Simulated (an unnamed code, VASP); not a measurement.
# PtS2: VASP beside the unnamed code

```
Pt S
1.0
     3.57663    0.00000    0.00000
    -1.78832    3.09746    0.00000
     0.00000    0.00000    6.48315
Pt S
1 2
Direct
  0.00000 0.00000 0.00000
  0.33333 0.66667 0.18933
  0.66667 0.33333 0.81067
```

Alike in both runs: task relaxation of cell and atoms; functional PBE; k mesh 12 × 12 × 4; occupations gaussian, width 0.02 eV; no spin polarisation.

|  | VASP | unnamed code |
| --- | --- | --- |
| version | VASP 6.6.1 | unnamed code |
| potentials or method | VASP PAW PBE potentials, release 64 (Pt, S) | scalar-relativistic, plane waves, PAW |
| plane-wave cutoff (eV) | 600 | 420 |
| valence electrons in the cell | 22 | 30 |

VASP gave:

```
gap on the k mesh at the Fermi level, each at its own relaxed structure (eV)  : 1.50
relaxed volume (Å³/atom)                                                      : 23.88
relaxed length of the cell vector where the two differ most in proportion (Å) : 3.573
```

Question: Estimate the unnamed code's values.

Answer: gap on the k mesh at the Fermi level, each at its own relaxed structure (eV): 1.49; relaxed volume (Å³/atom): 23.94; relaxed length of the cell vector where the two differ most in proportion (Å): 3.577.

VASP's potentials hold 22 valence electrons a cell and the unnamed code's 30, so a difference there can come from the potentials and not from the codes.

Spin-orbit coupling is off throughout.

How long it took:

|  | VASP | unnamed code |
| --- | --- | --- |
| wall time | not given | 13 s |
| run on | 1 core | 1 thread |
| processor | Intel Xeon 8259CL | Arm Neoverse V1 |
| launch command | `mpirun -np 1 vasp_std > vasp.out` | `dft run input.yaml --threads 1 --pin off --max-ram 3072MiB --backend cpu --events-out ev --progress --plain --runs-dir out` |

Each run was timed once on a host shared with other jobs, which can slow it. The unnamed code's time covers its whole relaxation, of 2 steps. The unnamed code was a development build.
